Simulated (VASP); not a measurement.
Runs of VASP 6.6.1 on InP. The structure is that of space group F-43m (No. 216), or close to it. The cells are those of the table. 

| level | cell | k mesh | cutoff (eV) | smearing | gap on the mesh (eV) | pressure (GPa) | largest force (eV/Å) |
| --- | --- | --- | --- | --- | --- | --- | --- |
| PBE | a = 4.179 Å, angles 59.6°, 2 atoms | 8 × 8 × 8 | 520 | fermi-dirac 0.02 eV | (b) | 2.1 | - |
| PBE | a = 4.177, b = 4.230, c = 4.230 Å, angles 59.2, 60.4, 60.4°, 2 atoms | 4 × 4 × 4 | 500 | gaussian 0.01 eV | 0.39 | 0.2 | - |
| PBE | a = 4.179 Å, angles 59.6°, 2 atoms | 4 × 4 × 4 | 500 | gaussian 0.01 eV | 0.59 | 2.3 | 0.01 |
| PBE | a = 4.177 Å, angles 60.0°, 2 atoms | 4 × 4 × 4 | 500 | gaussian 0.01 eV | 0.57 | 1.8 | - |
| r2SCAN | a = 4.073 Å, angles 60.0°, 2 atoms | 8 × 8 × 8 | 520 | gaussian 0.01 eV | 1.47 | 6.0 | - |
| r2SCAN | a = 4.179 Å, angles 59.6°, 2 atoms | 8 × 8 × 8 | 520 | gaussian 0.01 eV | (c) | (a) | 0.01 |
| PBE | a = 4.073 Å, angles 60.0°, 2 atoms | 8 × 8 × 8 | 520 | fermi-dirac 0.02 eV | 1.00 | 7.6 | - |
| PBE | a = 4.177, b = 4.230, c = 4.230 Å, angles 59.2, 60.4, 60.4°, 2 atoms | 8 × 8 × 8 | 520 | fermi-dirac 0.02 eV | (d) | 0.0 | - |

Alike in all rows: task single point; potentials or basis VASP PAW PBE potentials, release 64 (In_d, P); no spin polarisation.

**Question.** Fill in the values left out.

**Answer.** (a) 0.3; (b) 0.60; (c) 1.05; (d) 0.41.

Caveats: some runs use coarse meshes; spin-orbit coupling is left out, which moves the levels of the heavy elements; the PAW data sets were made with another functional, which shifts forces and pressure a little (some runs).

A k mesh can miss the band edges, and the runs leave out spin-orbit coupling on In.

Wall time of the runs with 2 atoms in the input: PBE single point (6 runs), 8.9 to 18 s each; r2SCAN single point (2 runs), 36 to 49 s each. They ran on one MPI rank of AMD EPYC 7R13 (Zen 3) or Intel Xeon 6975P-C (Granite Rapids). Launch command: `mpirun -np 1 vasp_std > vasp.out`. This isn't a like-for-like benchmark. The hosts were shared with other jobs.
